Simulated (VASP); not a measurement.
# Sr8Ti8O23 (a cell with a defect) in VASP: relaxation of the atoms with PBEsol

Aim: the relaxation of the atoms of Sr8Ti8O23 (a cell with a defect) with PBEsol.

Everything below comes from runs of VASP 6.6.1. Logs are shortened: lines on timing, memory, paths and dates and some standing lists are left out, and cuts for length are marked.

### 1 The cell of the first run

The cell holds a defect, 39 atoms: a = 7.783 Å, b = 7.783 Å, c = 7.783 Å, α = 90.00°, β = 90.00°, γ = 90.00°.

### 2 Relaxation of the atoms, PBEsol

Input file INCAR:

```
  ALGO = Normal
  EDIFF = 1E-6
  EDIFFG = -0.03
  ENCUT = 520
  GGA = PS
  IBRION = 2
  ISIF = 2
  ISMEAR = -1
  ISYM = 0
  LASPH = True
  LCHARG = False
  LREAL = Auto
  LUSENCCL = False
  LWAVE = False
  NELECT = 312.0
  NELM = 80
  NSW = 100
  PREC = Accurate
  SIGMA = 0.05
```

Input file KPOINTS:

```
Automatic mesh
0
Gamma
  1 1 1
  0.25 0.25 0.25
```

Input file POSCAR:

```
Sr8Ti8O23
1.0
    7.7828210000      0.0000000000      0.0000000000
    0.0000000000      7.7828210000      0.0000000000
    0.0000000000      0.0000000000      7.7828210000
Sr Ti O
8 8 23
Direct
    0.0021060000      0.0019670000      0.9960610000
    0.9955400000      0.9991940000      0.5058530000
    0.0005790000      0.4989040000      0.9961610000
    0.0024930000      0.5007490000      0.4977160000
    0.4996010000      0.0021720000      0.9974790000
    0.5001040000      0.9964500000      0.4987420000
    0.5026010000      0.4969560000      0.0011380000
    0.4985410000      0.5003470000      0.5044680000
    0.2476750000      0.2480350000      0.2527360000
    0.2449140000      0.2519010000      0.7479000000
    0.2475390000      0.7502030000      0.2491390000
    0.2488460000      0.7500070000      0.7503680000
    0.7547880000      0.2470860000      0.2503090000
    0.7490790000      0.2497170000      0.7520100000
    0.7510870000      0.7486260000      0.2522220000
    0.7507570000      0.7540680000      0.7502330000
    0.2514730000      0.2505990000      0.9997930000
    0.2525670000      0.7541240000      0.0021630000
    0.2508280000      0.7496970000      0.5008500000
    0.7498290000      0.2512200000      0.0029610000
    0.7530190000      0.2487970000      0.5019290000
    0.7512220000      0.7471790000      0.9980790000
    0.7532590000      0.7510700000      0.4999290000
    0.9967100000      0.2497510000      0.2504560000
    0.0001370000      0.2479330000      0.7497440000
    0.0024900000      0.7491220000      0.2494450000
    0.0016110000      0.7495150000      0.7498270000
    0.4991040000      0.2511340000      0.2489400000
    0.5010090000      0.2494460000      0.7428280000
    0.4974250000      0.7501450000      0.2482920000
    0.4973010000      0.7519070000      0.7518850000
    0.2513250000      0.9978620000      0.2450080000
    0.2479980000      0.0040800000      0.7440040000
    0.2504180000      0.4974380000      0.2480730000
    0.2439160000      0.5020760000      0.7496920000
    0.7516350000      0.9967250000      0.2518530000
    0.7490590000      0.0025820000      0.7506050000
    0.7505080000      0.5001710000      0.2454910000
    0.7497520000      0.4946410000      0.7537370000
```

Potentials or basis: VASP PAW PBE potentials, release 64 (Sr_sv, Ti_sv, O).

On the command line:

```
$ cat potpaw_PBE.64/Sr_sv/POTCAR potpaw_PBE.64/Ti_sv/POTCAR potpaw_PBE.64/O/POTCAR > POTCAR
$ mpirun -np 1 vasp_std > vasp.out
```

OUTCAR:

```text
EDIFF = 1E-6
   EDIFFG = -0.03
   ENCUT = 520
   GGA = PS
   IBRION = 2
   ISIF = 2
   ISMEAR = -1
   ISYM = 0
   LASPH = True
   LREAL = Auto
   NELECT = 312.0
   NELM = 80
   NSW = 100
   PREC = Accurate

 ion  position               nearest neighbor table
   1  0.002  0.002  0.996-  25 2.71  33 2.74  17 2.74  32 2.74  18 2.74  37 2.74  27 2.74  20 2.76
                            24 2.76  22 2.78  26 2.79  36 2.79  10 3.33  12 3.35  14 3.35  16 3.35
   2  0.996  0.999  0.506-  23 2.70  33 2.70  37 2.70  21 2.71  25 2.71  27 2.72  36 2.74  19 2.78
                            24 2.78  26 2.79  32 2.84  16 3.30  14 3.34  10 3.34  13 3.34  12 3.36
   3  0.001  0.499  0.996-  35 2.70  39 2.72  27 2.73  25 2.74  22 2.74  20 2.74  17 2.75  38 2.75
                            34 2.76  24 2.77  26 2.77  18 2.79  10 3.32  14 3.35  12 3.35  16 3.37
   4  0.002  0.501  0.498-  35 2.72  26 2.73  19 2.74  34 2.74  24 2.74  23 2.75  27 2.76  21 2.76
                            38 2.77  25 2.78  39 2.80  10 3.33   9 3.34  11 3.34  15 3.35  12 3.36
   5  0.500  0.002  0.997-  18 2.72  32 2.73  31 2.73  37 2.73  17 2.73  20 2.75  28 2.75  29 2.76
                            30 2.77  33 2.78  36 2.79  22 2.79  14 3.34  16 3.35  12 3.37  13 3.38
   6  0.500  0.996  0.499-  19 2.73  30 2.73  29 2.74  33 2.74  31 2.74  36 2.74  23 2.74  37 2.76
                            32 2.77  28 2.78  21 2.78  16 3.35  15 3.35  11 3.36  12 3.37   9 3.37
   7  0.503  0.497  0.001-  38 2.71  20 2.71  28 2.72  39 2.72  17 2.74  22 2.75  34 2.75  30 2.75
                            31 2.78  29 2.78  18 2.79  35 2.81  14 3.34  13 3.38  15 3.38   9 3.39
   8  0.499  0.500  0.504-  29 2.69  19 2.74  31 2.75  35 2.75  39 2.75  34 2.78  28 2.78  23 2.78
                            30 2.78  21 2.78  38 2.81  12 3.35  10 3.35  14 3.36  16 3.38  15 3.38
   9  0.248  0.248  0.253-  34 1.94  32 1.95  24 1.95  28 1.96  17 1.97   4 3.34   1 3.36   6 3.37
                             5 3.38   2 3.39   3 3.39   8 3.39   7 3.39
  10  0.245  0.252  0.748-  25 1.91  33 1.93  35 1.95  17 1.96  29 1.99   3 3.32   1 3.33   4 3.33
                             2 3.34   8 3.35   5 3.39   7 3.40   6 3.41
  11  0.248  0.750  0.249-  26 1.91  18 1.92  32 1.93  30 1.94  19 1.96  34 1.97   4 3.34   6 3.36
                             1 3.37   3 3.38   5 3.40   8 3.40   7 3.40   2 3.40
  12  0.249  0.750  0.750-  27 1.92  35 1.93  31 1.93  19 1.94  18 1.96  33 1.98   1 3.35   3 3.35
                             8 3.35   2 3.36   4 3.36   6 3.37   5 3.37   7 3.40
  13  0.755  0.247  0.250-  24 1.88  20 1.93  36 1.95  21 1.96  38 1.97  28 1.99   2 3.34   1 3.36
                             4 3.36   7 3.38   3 3.38   5 3.38   6 3.39   8 3.43
  14  0.749  0.250  0.752-  39 1.91  37 1.92  29 1.93  21 1.95  20 1.95  25 1.95   5 3.34   7 3.34
                             2 3.34   3 3.35   1 3.35   8 3.36   6 3.39   4 3.41
  15  0.751  0.749  0.252-  23 1.93  36 1.93  38 1.93  26 1.96  30 1.97  22 1.98   4 3.35   6 3.35
                             2 3.36   7 3.38   8 3.38   3 3.39   5 3.41   1 3.42
  16  0.751  0.754  0.750-  22 1.93  37 1.93  23 1.95  27 1.95  31 1.97  39 2.02   2 3.30   6 3.35
                             1 3.35   5 3.35   3 3.37   8 3.38   7 3.40   4 3.40
  17  0.251  0.251  1.000-  10 1.96   9 1.97   5 2.73   7 2.74   1 2.74   3 2.75
  18  0.253  0.754  0.002-  11 1.92  12 1.96   5 2.72   1 2.74   7 2.79   3 2.79
  19  0.251  0.750  0.501-  12 1.94  11 1.96   6 2.73   8 2.74   4 2.74   2 2.78
  20  0.750  0.251  0.003-  13 1.93  14 1.95   7 2.71   3 2.74   5 2.75   1 2.76
  21  0.753  0.249  0.502-  14 1.95  13 1.96   2 2.71   4 2.76   6 2.78   8 2.78
[... 16 lines left out ...]
  38  0.751  0.500  0.245-  15 1.93  13 1.97   7 2.71   3 2.75   4 2.77   8 2.81
  39  0.750  0.495  0.754-  14 1.91  16 2.02   3 2.72   7 2.72   8 2.75   4 2.80

IMPORTANT INFORMATION: All symmetrisations will be switched off!
NOSYMM: (Re-)initialisation of all symmetry stuff for point group C_1.

----------------------------------------------------------------------------------------

                                     Primitive cell

  volume of cell :     471.4234

  direct lattice vectors                    reciprocal lattice vectors
     7.782821000  0.000000000  0.000000000     0.128488115  0.000000000  0.000000000
     0.000000000  7.782821000  0.000000000     0.000000000  0.128488115  0.000000000
     0.000000000  0.000000000  7.782821000     0.000000000  0.000000000  0.128488115

  length of vectors
     7.782821000  7.782821000  7.782821000     0.128488115  0.128488115  0.128488115

  position of ions in fractional coordinates (direct lattice)
     0.002106000  0.001967000  0.996061000
     0.995540000  0.999194000  0.505853000
     0.000579000  0.498904000  0.996161000
     0.002493000  0.500749000  0.497716000
     0.499601000  0.002172000  0.997479000
     0.500104000  0.996450000  0.498742000
[... 31 lines left out ...]
     0.750508000  0.500171000  0.245491000
     0.749752000  0.494641000  0.753737000

  ion indices of the primitive-cell ions
   primitive index   ion index
                 1           1
                 2           2
                 3           3
                 4           4
                 5           5
                 6           6
[... 31 lines left out ...]
                38          38
                39          39

[... 28 lines left out ...]
  0.250000  0.250000  0.250000      2.000000
 -0.250000  0.250000  0.250000      2.000000
 -0.250000 -0.250000  0.250000      2.000000
  0.250000 -0.250000  0.250000      2.000000
   k-points           NKPTS =      4   k-points in BZ     NKDIM =      4   number of bands    NBANDS=    187
   number of dos      NEDOS =    301   number of ions     NIONS =     39
   total plane-waves  NPLWV = 216000
   dimension x,y,z NGX =    60 NGY =   60 NGZ =   60
   dimension x,y,z NGXF=   120 NGYF=  120 NGZF=  120
   ions per type =               8   8  23
   NGX,Y,Z   is equivalent  to a cutoff of  12.82, 12.82, 12.82 a.u.
   NGXF,Y,Z  is equivalent  to a cutoff of  25.63, 25.63, 25.63 a.u.
 SYSTEM =  unknown system
   PREC   = accura    normal or accurate (medium, high low for compatibility)
   ISTART =      0    job   : 0-new  1-cont  2-samecut
   ICHARG =      2    charge: 1-file 2-atom 10-const
   ISPIN  =      1    spin polarized calculation?
   LNONCOLLINEAR =      F non collinear calculations
   LSORBIT =      F    spin-orbit coupling
   LASPH  =      T    aspherical Exc in radial PAW
   ENCUT  =  520.0 eV  38.22 Ry    6.18 a.u.  14.47 14.47 14.47*2*pi/ulx,y,z
   NELM   =     80;   NELMIN=  2; NELMDL= -5     # of ELM steps
   EDIFF  = 0.1E-05   stopping-criterion for ELM
   LREAL  =      T    real-space projection
   EDIFFG = -.3E-01   stopping-criterion for IOM
   NSW    =    100    number of steps for IOM
   IBRION =      2    ionic relax: 0-MD 1-quasi-New 2-CG
   NFREE  =      1    steps in history (QN), initial steepest desc. (CG)
   ISIF   =      2    stress and relaxation
   ISYM   =      0    0-nonsym 1-usesym 2-fastsym
   POTIM  = 0.5000    time-step for ionic-motion
   TEBEG  =    0.0;   TEEND  =   0.0 temperature during run
   PSTRESS=    0.0 pullay stress
   NELECT =     312.0000    total number of electrons
   NUPDOWN=      -1.0000    fix difference up-down
   EMIN   =  10.00;   EMAX   =-10.00  energy-range for DOS
   EFERMI =   0.00;   METHOD = LEGACY
   ISMEAR =    -1;   SIGMA  =   0.05  broadening in eV -4-tet -1-fermi 0-gaus
   EFERMI_NEDOS =   21; number of points for ismear=-14 and -15
   IALGO  =     38    algorithm
   IMIX   =      4    mixing-type and parameters
     AMIX     =   0.40;   BMIX     =  1.00
     AMIX_MAG =   1.60;   BMIX_MAG =  1.00
  volume/ion in A,a.u.               =      12.09        81.57
  Fermi-wavevector in a.u.,A,eV,Ry     =   1.426667  2.696010 27.693014  2.035379
  Thomas-Fermi vector in A             =   2.546920
   LORBIT       =      0    0 simple, 1 ext, 2 COOP (PROOUT), +10 PAW based schemes
   GGA     = PS    functional components
   LHFCALC =     F    Hartree Fock is set to
   AEXX    =    0.0000 exact exchange contribution
   IVDW    =     0    specifies the selected vdW correction
   LEPSILON=     F    determine dielectric tensor
   LRPA    =     F    only Hartree local field effects (RPA)
 conjugate gradient relaxation of ions
 non-spin polarized calculation
  energy-cutoff  :      520.00
  volume of cell :      471.42
 maximum number of plane-waves:     12704
 NGX is ok and might be reduce to    60

--------------------------------------- Ionic step        1  -------------------------------------------

 number of electron     312.0000040 magnetization

 Free energy of the ion-electron system (eV)
  ---------------------------------------------------
  ext. energy  EPLUGINS =         0.00000000
  ---------------------------------------------------
  free energy    TOTEN  =      -335.76823043 eV

  energy without entropy =     -335.76731123  energy(sigma->0) =     -335.76777083

------------------------ aborting loop because EDIFF is reached ----------------------------------------

  FORCE on cell =-STRESS in cart. coord.  units (eV):
  Direction    XX          YY          ZZ          XY          YZ          ZX
  --------------------------------------------------------------------------------------
  -------------------------------------------------------------------------------------
  Total      -14.7143747    -14.8842955    -23.5227884      0.0290380      0.4240582     -0.0935753
  in kB      -50.0082051    -50.5856973    -79.9444389      0.0986885      1.4412022     -0.3180247
  external PRESSURE =     -60.1794471 kB  Pullay stress =       0.0000000 kB
[... 200 lines left out ...]
  FREE ENERGIE OF THE ION-ELECTRON SYSTEM (eV)
  ---------------------------------------------------
  free  energy   TOTEN  =      -337.6199974300 eV

  energy  without entropy=     -337.6199974296  energy(sigma->0) =     -337.61999743

[... ionic steps 4 to 13 ...]

--------------------------------------- Ionic step       14  -------------------------------------------

 number of electron     312.0000082 magnetization

------------------------ aborting loop because EDIFF is reached ----------------------------------------
[... 141 lines left out ...]
--------------------------------------- Ionic step       16  -------------------------------------------

 number of electron     312.0000082 magnetization

 Free energy of the ion-electron system (eV)
  ---------------------------------------------------
  ext. energy  EPLUGINS =         0.00000000
  ---------------------------------------------------
  free energy    TOTEN  =      -338.03766022 eV

  energy without entropy =     -338.03766022  energy(sigma->0) =     -338.03766022

 E-fermi :   5.0647     XC(G=0): -11.4153

 val. band max:        3.7817650666   @ k =   0.2500   0.2500   0.2500
 cond. band min:       6.3154299576   @ k =  -0.2500   0.2500   0.2500
 fundamental gap:      2.5336648910
 Fermi energy:         5.0646969576

 k-point     1 :       0.2500    0.2500    0.2500
  band No.  band energies     occupation
      1     -52.3203      2.00000
      2     -52.3161      2.00000
      3     -52.2243      2.00000
      4     -52.2236      2.00000
      5     -52.2219      2.00000
      6     -52.2199      2.00000
[... 673 lines left out ...]
    167       7.5540      0.00000
    168       7.5750      0.00000
 [bands above 168 left out]

------------------------ aborting loop because EDIFF is reached ----------------------------------------

  FORCE on cell =-STRESS in cart. coord.  units (eV):
  Direction    XX          YY          ZZ          XY          YZ          ZX
  --------------------------------------------------------------------------------------
  -------------------------------------------------------------------------------------
  Total      -16.3538416    -16.3199286    -15.2812908      0.0012926     -0.0141037      0.0030542
  in kB      -55.5800896    -55.4648330    -51.9349237      0.0043931     -0.0479327      0.0103800
  external PRESSURE =     -54.3266154 kB  Pullay stress =       0.0000000 kB
[... 54 lines left out ...]
  FREE ENERGIE OF THE ION-ELECTRON SYSTEM (eV)
  ---------------------------------------------------
  free  energy   TOTEN  =      -338.0376602210 eV

  energy  without entropy=     -338.0376602209  energy(sigma->0) =     -338.03766022

 reached required accuracy - stopping structural energy minimisation
```

Run time: 35 min. Hardware: 1 × NVIDIA H100 80GB with 1 thread of AMD EPYC 7R13 (Zen 3), shared host; peak memory 1.6 GiB.

What came out:

```
Free energy                  : -338.0377 eV
Energy gained by relaxing    : 58.2 meV/atom
Ionic steps                  : 16
Largest force after relaxing : 0.024 eV/Å
```

Forces on the atoms (eV/Å):
```
Sr  -0.003 -0.007 -0.011
Sr  -0.001  0.000  0.003
Sr  -0.010  0.009  0.002
Sr   0.003 -0.002 -0.003
Sr   0.006 -0.005 -0.007
Sr   0.005  0.000  0.001
Sr   0.011  0.009 -0.013
Sr   0.000  0.001 -0.001
Ti  -0.004 -0.004  0.010
Ti   0.001  0.000  0.001
Ti   0.010 -0.005  0.001
Ti   0.001 -0.005  0.003
Ti   0.005  0.007 -0.001
Ti  -0.002  0.004 -0.008
Ti  -0.011 -0.006 -0.020
Ti   0.000  0.001  0.018
O   -0.001 -0.002  0.008
O   -0.006 -0.007  0.008
O   -0.003 -0.002 -0.003
O    0.007  0.004  0.004
O    0.002  0.004 -0.011
O    0.004  0.003 -0.001
O    0.001  0.007 -0.007
O    0.000  0.006 -0.003
O    0.000 -0.006  0.002
O   -0.005  0.006 -0.005
O    0.003 -0.004 -0.001
O   -0.010  0.005  0.000
O    0.009 -0.005  0.015
O   -0.016  0.010 -0.005
O   -0.002  0.001  0.001
O   -0.004  0.006  0.004
O    0.001 -0.006  0.016
O   -0.007 -0.008  0.008
O    0.004 -0.006  0.005
O   -0.001 -0.004 -0.007
O    0.011  0.005  0.005
O   -0.003  0.000 -0.007
O    0.006 -0.005 -0.003
```

Step by step:
```csv
step,energy change (eV),largest force (eV/Å),pressure (GPa)
1,0.0000,4.9535,-6.02
2,-1.6164,3.0187,-4.04
3,-1.8518,0.7812,-4.81
4,-2.0774,0.8297,-4.97
5,-2.1055,1.3043,-4.98
6,-2.2129,0.4478,-5.26
7,-2.2133,0.3760,-5.25
8,-2.2375,0.2927,-5.27
9,-2.2377,0.3593,-5.27
10,-2.2582,0.2170,-5.32
11,-2.2610,0.4173,-5.33
12,-2.2666,0.1870,-5.44
13,-2.2674,0.0749,-5.42
14,-2.2689,0.0369,-5.44
15,-2.2689,0.0469,-5.44
16,-2.2694,0.0238,-5.43
```

Final structure:
```xyz
39
Lattice="7.7828 0.0000 0.0000 0.0000 7.7828 0.0000 0.0000 0.0000 7.7828" Properties=species:S:1:pos:R:3 pbc="T T T"
Sr    7.7160    7.7179    0.0012
Sr    7.7149    7.7154    3.8904
Sr    7.7182    3.9548    7.7799
Sr    7.7145    3.9573    3.8905
Sr    3.9561    7.7150    0.0022
Sr    3.9567    7.7150    3.8909
Sr    3.9551    3.9562    0.0028
Sr    3.9571    3.9576    3.8913
Ti    1.9473    1.9449    1.8157
Ti    1.9464    1.9451    5.9583
Ti    1.9451    5.8380    1.9747
Ti    1.9447    5.8375    5.8076
Ti    5.8351    1.9447    1.9766
Ti    5.8356    1.9445    5.8094
Ti    5.8375    5.8361    1.9419
Ti    5.8358    5.8361    5.8403
O     1.9591    1.9400    7.7780
O     1.9457    5.8421    7.7767
O     1.9471    5.8339    3.8863
O     5.8264    1.9408    7.7808
O     5.8439    1.9452    3.8902
O     5.8382    5.8366    7.7815
O     5.8372    5.8322    3.8900
O     0.0548    1.9420    2.0830
O     0.0484    1.9447    5.6997
O     0.0054    5.8331    1.9294
O     0.0018    5.8403    5.8481
O     3.8410    1.9416    2.0964
O     3.8358    1.9495    5.6759
O     3.8905    5.8328    1.9272
O     3.8859    5.8347    5.8494
O     1.9481    0.0489    2.0844
O     1.9443    0.0538    5.6769
O     1.9491    3.8378    2.0785
O     1.9388    3.8403    5.6878
O     5.8396    0.0010    1.9326
O     5.8296    0.0023    5.8476
O     5.8398    3.8844    1.9284
O     5.8352    3.8870    5.8530
```

Caveat: the cell carries a net charge on a neutralising background, which shifts energy and pressure; the cell is charged against a uniform background, so pressure and absolute levels hang on convention; the PAW data sets were made with another functional, which shifts forces and pressure a little.
